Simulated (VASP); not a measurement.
A run of VASP 6.6.1:

The input POSCAR:

```
Cs2LiYCl6
1.0
    0.0000000000      5.2459256285      5.2459256285
    5.2459256285      0.0000000000      5.2459256285
    5.2459256285      5.2459256285      0.0000000000
Cs Li Y Cl
2 1 1 6
Direct
    0.2500000000      0.2500000000      0.2500000000
    0.7500000000      0.7500000000      0.7500000000
    0.5000000000      0.5000000000      0.5000000000
    0.0000000000      0.0000000000      0.0000000000
    0.7489300356      0.2510699644      0.2510699644
    0.2510699644      0.7489300356      0.2510699644
    0.2510699644      0.7489300356      0.7489300356
    0.7489300356      0.2510699644      0.7489300356
    0.2510699644      0.2510699644      0.7489300356
    0.7489300356      0.7489300356      0.2510699644
```

File INCAR.step1:

```
SYSTEM = Cs2LiYCl6
PREC     = Accurate       ! precision mode
ENCUT    = 520            ! plane-wave cutoff, eV
ISMEAR   = -1             ! smearing method
SIGMA    = 0.02           ! smearing width, eV
LREAL    = .False.        ! projectors in reciprocal space
LASPH    = .True.         ! aspherical terms in the spheres
NELM     = 60             ! most SCF steps
NBANDS   = 48             ! bands
GGA      = PE             ! functional
ALGO     = Normal         ! electronic algorithm
EDIFF    = 1E-4           ! SCF threshold, eV
LWAVE    = .True.         ! write WAVECAR
LCHARG   = .False.        ! write CHGCAR
```

The input INCAR.step2:

```
SYSTEM = Cs2LiYCl6
PREC     = Accurate       ! precision mode
ENCUT    = 520            ! plane-wave cutoff, eV
EDIFF    = 1E-7           ! SCF threshold, eV
ISMEAR   = -1             ! smearing method
SIGMA    = 0.02           ! smearing width, eV
LREAL    = .False.        ! projectors in reciprocal space
LASPH    = .True.         ! aspherical terms in the spheres
NELM     = 60             ! most SCF steps
ALGO     = Normal         ! electronic algorithm
ISIF     = 2              ! what is computed and relaxed
LWAVE    = .False.        ! write WAVECAR
LCHARG   = .False.        ! write CHGCAR
METAGGA  = R2SCAN         ! meta-GGA
LMIXTAU  = .True.       
NBANDS   = 48             ! bands
ISTART   = 1
```

KPOINTS

```
Automatic mesh
0
Gamma
  4 4 4
  0 0 0
```

Potentials or basis: VASP PAW PBE potentials, release 64 (Cs_sv, Li_sv, Y_sv, Cl).

The run is started by

```console
$ cat potpaw_PBE.64/Cs_sv/POTCAR potpaw_PBE.64/Li_sv/POTCAR potpaw_PBE.64/Y_sv/POTCAR potpaw_PBE.64/Cl/POTCAR > POTCAR
$ cp INCAR.step1 INCAR
$ mpirun -np 1 vasp_std > vasp.out
$ cp INCAR.step2 INCAR
$ mpirun -np 1 vasp_std > vasp.out
```

Hardware: 1 thread of Intel(R) Xeon(R) 6975P-C (Granite Rapids), on a shared host.

Question: Estimate the wall time of this run.

Answer: Run time: 7.3 min on 1 thread of Intel(R) Xeon(R) 6975P-C (Granite Rapids) (shared host), peak memory 0.53 GiB. Counts: k points 8.
